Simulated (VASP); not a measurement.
# MnAl26 (Fm-3m) in VASP: single point with PBE

Aim: the single point of MnAl26 with PBE.

Program: VASP 6.6.1. These are calculated values, not measurements. Logs are shortened: lines on timing, memory, paths and dates and some standing lists are left out, and cuts for length are marked.

## 1. The cell of the first run

The structure is cubic, space group Fm-3m (No. 225). The conventional cell has a = 12.150 Å, b = 12.150 Å, c = 12.150 Å, α = 90.00°, β = 90.00°, γ = 90.00°. Within 3.8 Å of Mn (site symmetry m-3m) lie 12 Al at 2.86 Å. Within 3.8 Å of Al (site symmetry mm2) lie 1 Mn at 2.86 Å and 11 Al at 2.86 Å. Within 3.8 Å of Al (site symmetry 3m) lie 12 Al at 2.86 Å. Within 3.8 Å of Al (site symmetry 4mm) lie 12 Al at 2.86 Å.

## 2. Single point, PBE, collinear spin, ferromagnetic start

File INCAR:

```
PREC = Accurate ; ENCUT = 500
EDIFF = 1E-6 ; ISMEAR = -1
SIGMA = 0.1 ; LREAL = False
LASPH = True ; NELM = 200
ALGO = Normal ; ISIF = 2
LWAVE = False ; LCHARG = False
ISPIN = 2 ; MAGMOM = 2.5 0 0 0 0 0 0 0 0 0 0 0 0 0 0 0 0 0 0 0 0 0 0 0 0 0 0
LORBIT = 11 ; LMAXMIX = 4
GGA = PE ; NBANDS = 68
GGA_COMPAT = False
```

File KPOINTS:

```
Automatic mesh
0
Gamma
  1 1 1
```

File POSCAR:

```
MnAl26
1.0
    0.0000000000      6.0750000000      6.0750000000
    6.0750000000      0.0000000000      6.0750000000
    6.0750000000      6.0750000000      0.0000000000
Mn Al
1 26
Direct
    0.0000000000      0.0000000000      0.0000000000
    0.0000000000      0.0000000000      0.3333333300
    0.0000000000      0.0000000000      0.6666666700
    0.0000000000      0.3333333300      0.0000000000
    0.0000000000      0.3333333300      0.3333333300
    0.0000000000      0.3333333300      0.6666666700
    0.0000000000      0.6666666700      0.0000000000
    0.0000000000      0.6666666700      0.3333333300
    0.0000000000      0.6666666700      0.6666666700
    0.3333333300      0.0000000000      0.0000000000
    0.3333333300      0.0000000000      0.3333333300
    0.3333333300      0.0000000000      0.6666666700
    0.3333333300      0.3333333300      0.0000000000
    0.3333333300      0.3333333300      0.3333333300
    0.3333333300      0.3333333300      0.6666666700
    0.3333333300      0.6666666700      0.0000000000
    0.3333333300      0.6666666700      0.3333333300
    0.3333333300      0.6666666700      0.6666666700
    0.6666666700      0.0000000000      0.0000000000
    0.6666666700      0.0000000000      0.3333333300
    0.6666666700      0.0000000000      0.6666666700
    0.6666666700      0.3333333300      0.0000000000
    0.6666666700      0.3333333300      0.3333333300
    0.6666666700      0.3333333300      0.6666666700
    0.6666666700      0.6666666700      0.0000000000
    0.6666666700      0.6666666700      0.3333333300
    0.6666666700      0.6666666700      0.6666666700
```

Potentials or basis: VASP PAW PBE potentials, release 64 (Mn_pv, Al).

Launch:

```sh
$ cat potpaw_PBE.64/Mn_pv/POTCAR potpaw_PBE.64/Al/POTCAR > POTCAR
$ mpirun -np 1 vasp_gam > vasp.out
```

OUTCAR:

```text
PREC = Accurate
   ENCUT = 500
   EDIFF = 1E-6
   ISMEAR = -1
   LREAL = False
   LASPH = True
   NELM = 200
   ISIF = 2
   ISPIN = 2
   LORBIT = 11
   GGA = PE

 ion  position               nearest neighbor table
   1  0.000  0.000  0.000-   2 2.86   3 2.86   4 2.86   6 2.86   7 2.86   8 2.86  10 2.86  12 2.86
                            16 2.86  19 2.86  20 2.86  22 2.86
   2  0.000  0.000  0.333-   1 2.86   4 2.86   5 2.86   8 2.86  10 2.86  11 2.86  17 2.86  20 2.86
                            23 2.86  21 2.86   9 2.86   3 2.86
   3  0.000  0.000  0.667-   1 2.86   6 2.86   7 2.86   9 2.86  12 2.86  18 2.86  19 2.86  21 2.86
                            24 2.86  11 2.86   5 2.86   2 2.86
   4  0.000  0.333  0.000-   1 2.86   2 2.86   5 2.86   6 2.86  10 2.86  13 2.86  15 2.86  22 2.86
                            23 2.86   9 2.86  25 2.86   7 2.86
   5  0.000  0.333  0.333-   2 2.86   4 2.86  11 2.86  13 2.86  14 2.86  23 2.86   3 2.86   7 2.86
                            24 2.86  26 2.86   6 2.86   8 2.86
   6  0.000  0.333  0.667-   1 2.86   3 2.86   4 2.86  12 2.86  15 2.86  22 2.86  24 2.86  14 2.86
                            27 2.86   5 2.86   8 2.86   9 2.86
   7  0.000  0.667  0.000-   1 2.86   3 2.86   8 2.86   9 2.86  16 2.86  18 2.86  19 2.86  25 2.86
                            26 2.86  13 2.86   5 2.86   4 2.86
   8  0.000  0.667  0.333-   1 2.86   2 2.86   7 2.86  16 2.86  17 2.86  20 2.86  26 2.86  14 2.86
                            27 2.86   6 2.86   5 2.86   9 2.86
   9  0.000  0.667  0.667-   3 2.86   7 2.86  18 2.86  21 2.86  25 2.86  27 2.86   4 2.86   2 2.86
[... 23 lines left out ...]
  21  0.667  0.000  0.667-   3 2.86   9 2.86  19 2.86  24 2.86  25 2.86  27 2.86  23 2.86  10 2.86
                            15 2.86   2 2.86  12 2.86  20 2.86
  22  0.667  0.333  0.000-   1 2.86   4 2.86   6 2.86  19 2.86  20 2.86  23 2.86  24 2.86  14 2.86
                            27 2.86  16 2.86  25 2.86  13 2.86
  23  0.667  0.333  0.333-   2 2.86   4 2.86   5 2.86  20 2.86  22 2.86  21 2.86  25 2.86  15 2.86
                            17 2.86  24 2.86  14 2.86  26 2.86
  24  0.667  0.333  0.667-   3 2.86   6 2.86  19 2.86  21 2.86  22 2.86  13 2.86   5 2.86  18 2.86
                            15 2.86  23 2.86  26 2.86  27 2.86
  25  0.667  0.667  0.000-   7 2.86   9 2.86  19 2.86  21 2.86  26 2.86  27 2.86  10 2.86  23 2.86
                            17 2.86   4 2.86  22 2.86  16 2.86
  26  0.667  0.667  0.333-   7 2.86   8 2.86  19 2.86  20 2.86  25 2.86  11 2.86   5 2.86  18 2.86
                            23 2.86  24 2.86  17 2.86  27 2.86
  27  0.667  0.667  0.667-   9 2.86  21 2.86  25 2.86  12 2.86  16 2.86  20 2.86   8 2.86  22 2.86
                             6 2.86  24 2.86  18 2.86  26 2.86

  LATTYP: Found a face centered cubic cell.
 ALAT       =    12.1500000000

  Lattice vectors:

 A1 = (   0.0000000000,   6.0750000000,   6.0750000000)
 A2 = (   6.0750000000,   0.0000000000,   6.0750000000)
 A3 = (   6.0750000000,   6.0750000000,   0.0000000000)

Analysis of symmetry for initial positions (statically):
=====================================================================
 Subroutine PRICEL returns:
 Original cell was already a primitive cell.

 Routine SETGRP: Setting up the symmetry group for a
 face centered cubic supercell.

 Subroutine GETGRP returns: Found 48 space group operations
 (whereof 48 operations were pure point group operations)
 out of a pool of 48 trial point group operations.

The static configuration has the point symmetry O_h .

Analysis of symmetry for dynamics (positions and initial velocities):
=====================================================================
 Subroutine PRICEL returns:
 Original cell was already a primitive cell.

 Routine SETGRP: Setting up the symmetry group for a
 face centered cubic supercell.

 Subroutine GETGRP returns: Found 48 space group operations
 (whereof 48 operations were pure point group operations)
 out of a pool of 48 trial point group operations.

The dynamic configuration has the point symmetry O_h .

Analysis of structural, dynamic, and magnetic symmetry:
=====================================================================
 Subroutine PRICEL returns:
 Original cell was already a primitive cell.

 Routine SETGRP: Setting up the symmetry group for a
 face centered cubic supercell.

 Subroutine GETGRP returns: Found 48 space group operations
 (whereof 48 operations were pure point group operations)
 out of a pool of 48 trial point group operations.

The overall configuration has the point symmetry O_h .

 Subroutine INISYM returns: Found 48 space group operations
 (whereof 48 operations are pure point group operations),
 and found     1 'primitive' translations

----------------------------------------------------------------------------------------

                                     Primitive cell

[... 114 lines left out ...]
   ENCUT  =  500.0 eV  36.75 Ry    6.06 a.u.  15.66 15.66 15.66*2*pi/ulx,y,z
   NELM   =    200;   NELMIN=  2; NELMDL= -5     # of ELM steps
   EDIFF  = 0.1E-05   stopping-criterion for ELM
   LREAL  =      F    real-space projection
   EDIFFG = 0.1E-04   stopping-criterion for IOM
   NSW    =      0    number of steps for IOM
   IBRION =     -1    ionic relax: 0-MD 1-quasi-New 2-CG
   NFREE  =      0    steps in history (QN), initial steepest desc. (CG)
   ISIF   =      2    stress and relaxation
   ISYM   =      2    0-nonsym 1-usesym 2-fastsym
   POTIM  = 0.5000    time-step for ionic-motion
   TEBEG  =    0.0;   TEEND  =   0.0 temperature during run
   PSTRESS=    0.0 pullay stress
   NELECT =      91.0000    total number of electrons
   NUPDOWN=      -1.0000    fix difference up-down
   EMIN   =  10.00;   EMAX   =-10.00  energy-range for DOS
   EFERMI =   0.00;   METHOD = LEGACY
   ISMEAR =    -1;   SIGMA  =   0.10  broadening in eV -4-tet -1-fermi 0-gaus
   EFERMI_NEDOS =   21; number of points for ismear=-14 and -15
   IALGO  =     38    algorithm
   IMIX   =      4    mixing-type and parameters
     AMIX     =   0.40;   BMIX     =  1.00
     AMIX_MAG =   1.60;   BMIX_MAG =  1.00
  volume/ion in A,a.u.               =      16.61       112.07
  Fermi-wavevector in a.u.,A,eV,Ry     =   0.962053  1.818017 12.592818  0.925546
  Thomas-Fermi vector in A             =   2.091478
   LORBIT       =     11    0 simple, 1 ext, 2 COOP (PROOUT), +10 PAW based schemes
   GGA     = PE    functional components
   LHFCALC =     F    Hartree Fock is set to
   AEXX    =    0.0000 exact exchange contribution
   IVDW    =     0    specifies the selected vdW correction
   LEPSILON=     F    determine dielectric tensor
   LRPA    =     F    only Hartree local field effects (RPA)
 spin polarized calculation
  energy-cutoff  :      500.00
  volume of cell :      448.40
 maximum number of plane-waves:      5656
 NGX is ok and might be reduce to    64

 number of electron      91.0000008 magnetization       2.7251945

 Free energy of the ion-electron system (eV)
  ---------------------------------------------------
  ext. energy  EPLUGINS =         0.00000000
  ---------------------------------------------------
  free energy    TOTEN  =       -93.58231078 eV

  energy without entropy =      -93.34326002  energy(sigma->0) =      -93.46278540

 E-fermi :   7.6634     XC(G=0): -10.2134

 val. band max:        7.3340084125   @ k =   0.0000   0.0000   0.0000
 cond. band min:       7.9247069506   @ k =   0.0000   0.0000   0.0000
 fundamental gap:      0.5906985380
 Fermi energy:         7.6634316763

 spin component 1

 k-point     1 :       0.0000    0.0000    0.0000
  band No.  band energies     occupation
      1     -40.9060      1.00000
      2     -40.9060      1.00000
      3     -40.9060      1.00000
      4      -3.1536      1.00000
      5      -0.3437      1.00000
      6      -0.3289      1.00000
[... 49 lines left out ...]
     56       8.2639      0.00246
     57       8.2889      0.00192
 Fermi energy:         7.6634316763

 spin component 2

 k-point     1 :       0.0000    0.0000    0.0000
  band No.  band energies     occupation
      1     -38.8003      1.00000
      2     -38.8003      1.00000
      3     -38.8003      1.00000
      4      -3.1097      1.00000
      5      -0.2956      1.00000
      6      -0.2421      1.00000
[... 49 lines left out ...]
     56       8.3064      0.00161
     57       8.3653      0.00089
 [bands above 57 left out]

------------------------ aborting loop because EDIFF is reached ----------------------------------------

  FORCE on cell =-STRESS in cart. coord.  units (eV):
  Direction    XX          YY          ZZ          XY          YZ          ZX
  --------------------------------------------------------------------------------------
  -------------------------------------------------------------------------------------
  Total      -11.2688986    -11.2688986    -11.2688986     -0.0000000     -0.0000000      0.0000000
  in kB      -40.2645836    -40.2645836    -40.2645836     -0.0000000     -0.0000000      0.0000000
  external PRESSURE =     -40.2645836 kB  Pullay stress =       0.0000000 kB

 VOLUME and BASIS-vectors are now :
 -----------------------------------------------------------------------------
  energy-cutoff  :      500.00
  volume of cell :      448.40
      direct lattice vectors                 reciprocal lattice vectors
     0.000000000  6.075000000  6.075000000    -0.082304527  0.082304527  0.082304527
     6.075000000  0.000000000  6.075000000     0.082304527 -0.082304527  0.082304527
     6.075000000  6.075000000  0.000000000     0.082304527  0.082304527 -0.082304527

 POSITION                                       TOTAL-FORCE (eV/Angst)
 -----------------------------------------------------------------------------------
      0.00000      0.00000      0.00000         0.000000      0.000000     -0.000000
      2.02500      2.02500      0.00000        -0.383506     -0.383506     -0.000000
      4.05000      4.05000      0.00000         0.383506      0.383506     -0.000000
      2.02500      0.00000      2.02500        -0.383506      0.000000     -0.383506
      4.05000      2.02500      2.02500         0.044837     -0.044837     -0.044837
      6.07500      4.05000      2.02500         0.000000      0.383506     -0.383506
[... 19 lines left out ...]
      6.07500      6.07500      8.10000         0.000000      0.000000     -0.241974
      8.10000      8.10000      8.10000        -0.044837     -0.044837     -0.044837
 -----------------------------------------------------------------------------------
    total drift:                               -0.000000      0.000000     -0.000000

  FREE ENERGIE OF THE ION-ELECTRON SYSTEM (eV)
  ---------------------------------------------------
  free  energy   TOTEN  =       -93.5823107842 eV

  energy  without entropy=      -93.3432600206  energy(sigma->0) =      -93.46278540

 total charge

# of ion       s       p       d       tot
------------------------------------------
    1        0.213   6.198   5.132  11.544
    2        0.358   0.387   0.000   0.745
    3        0.358   0.387   0.000   0.745
    4        0.358   0.387   0.000   0.745
    5        0.342   0.402   0.000   0.744
    6        0.358   0.387   0.000   0.745
[... 19 lines left out ...]
   26        0.374   0.384   0.000   0.757
   27        0.342   0.402   0.000   0.744
--------------------------------------------------
tot          9.489  16.363   5.132  30.984

 magnetization (x)

# of ion       s       p       d       tot
------------------------------------------
    1        0.013   0.016   1.964   1.993
    2       -0.001   0.010   0.000   0.009
    3       -0.001   0.010   0.000   0.009
    4       -0.001   0.010   0.000   0.009
    5       -0.002  -0.002   0.000  -0.004
    6       -0.001   0.010   0.000   0.009
[... 19 lines left out ...]
   26       -0.013   0.009   0.000  -0.003
   27       -0.002  -0.002   0.000  -0.004
--------------------------------------------------
tot         -0.089   0.169   1.964   2.044
```

It took 2.4 min on 1 thread of Intel Xeon 8481C, shared host; peak memory 0.73 GiB.

Results:

```yaml
Free_energy: -93.5823 eV
Pressure: -4.0 GPa
Net_moment: 2.73 μB per cell
Site_moments: Mn +1.99; Al +0.01, -0.00 (each value once) μB
Valence_electrons_inside_the_program's_atomic_spheres: Mn 11.54; Al 0.74, 0.76 (each value once)
```

Caveat: the k points lie up to 0.90 Å⁻¹ apart, too coarse for converged energies, forces and pressures.
